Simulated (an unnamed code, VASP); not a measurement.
# One calculation of Ti, two programs

```
Ti
1.0
     4.62330    0.00000    0.00000
    -2.31165    4.00390    0.00000
     0.00000    0.00000    2.79831
Ti
3
Direct
  0.00000 0.00000 0.00000
  0.33333 0.66667 0.50000
  0.66667 0.33333 0.50000
```

Alike in both runs: task single point; functional PBEsol; k mesh 12 × 12 × 14; occupations gaussian, width 0.15 eV; no spin polarisation.

|  | VASP | unnamed code |
| --- | --- | --- |
| version | VASP 6.6.1 | unnamed code |
| potentials or method | VASP PAW PBE potentials, release 64 (Ti_sv) | scalar-relativistic, plane waves, PAW |
| plane-wave cutoff (eV) | 550 | 520 |
| valence electrons in the cell | 36 | 36 |

VASP gave:

| Item | Value |
| --- | --- |
| gap on the k mesh at the Fermi level (eV) | none |
| pressure (GPa) | -5.2 |
| traceless stress, the component that is largest in VASP (GPa) | 2.76 |

Q: Estimate the unnamed code's values.

A: gap on the k mesh at the Fermi level (eV): none; pressure (GPa): -5.1; traceless stress, the component that is largest in VASP (GPa): 2.76.

VASP's potentials were made for PBE, not for PBEsol, and the unnamed code warns of the same on its side. A gap of «none» marks a metal or a gap that the smearing closes.

Time and hardware:

- unnamed code: 3.1 s of wall time on 2 threads of an Intel Xeon 6975P-C (Granite Rapids), started by `dft run input.yaml --threads 2 --pin off --max-ram 4096MiB --backend cpu --events-out ev --progress --plain --runs-dir out`.

Each time is that of a single run on a shared host, so it is rough. A time includes anything else that the run computed. The unnamed code was a development build. These times show the scale of the cost.
